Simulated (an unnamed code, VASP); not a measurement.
## MgSnSb2: VASP beside the unnamed code

```
CELL_PARAMETERS angstrom
4.62861 0.00000 0.00000
-2.31431 4.00850 0.00000
0.00000 0.00000 7.52518
ATOMIC_POSITIONS crystal
Mg 0.33333 0.66667 0.97052
Sn 0.66667 0.33333 0.52427
Sb 0.33333 0.66667 0.36355
Sb 0.66667 0.33333 0.89166
```

Alike in both runs: task single point; functional LDA; k mesh 6 × 6 × 4; occupations fermi-dirac, width 0.02 eV; no spin polarisation.

```csv
,VASP,unnamed code
version,VASP 6.6.1,unnamed code
potentials or method,"VASP PAW LDA potentials, release 64 (Mg, Sn_d, Sb)","plane waves, PAW"
plane-wave cutoff (eV),600,420
valence electrons in the cell,26,54
```

The unnamed code gave:

```
pressure (GPa)                                                : -1.7
traceless stress, the component that is largest in VASP (GPa) : -0.05
rms of the force components (eV/Å)                            : 0.030
```

**Question.** What did VASP give for the same quantities?

**Answer.** Pressure (GPa): -1.6; traceless stress, the component that is largest in VASP (GPa): -0.09; rms of the force components (eV/Å): 0.024.

LDA's correlation is that of Perdew and Zunger in VASP and of Perdew and Wang (1992) in the unnamed code. Atom by atom the forces differ by 0.011 eV/Å (rms over components). VASP's potentials hold 26 valence electrons a cell and the unnamed code's 54, so a difference there can come from the potentials and not from the codes.

Neither program's run includes spin-orbit coupling.

Run times:

|  | VASP | unnamed code |
| --- | --- | --- |
| wall time | not given | 12 s |
| run on | 1 core | 2 threads |
| processor | Intel Xeon 6975P-C (Granite Rapids) | Intel Xeon at 2.5 GHz (Skylake/Cascade Lake) |
| launch command | `mpirun -np 1 vasp_std > vasp.out` | `dft run input.yaml --threads 2 --pin off --max-ram 2211MiB --backend cpu --events-out ev --progress --plain --runs-dir out` |

Each time is that of a single run on a shared host, so it is rough. A time includes anything else that the run computed. The unnamed code was a development build. These times show the scale of the cost.
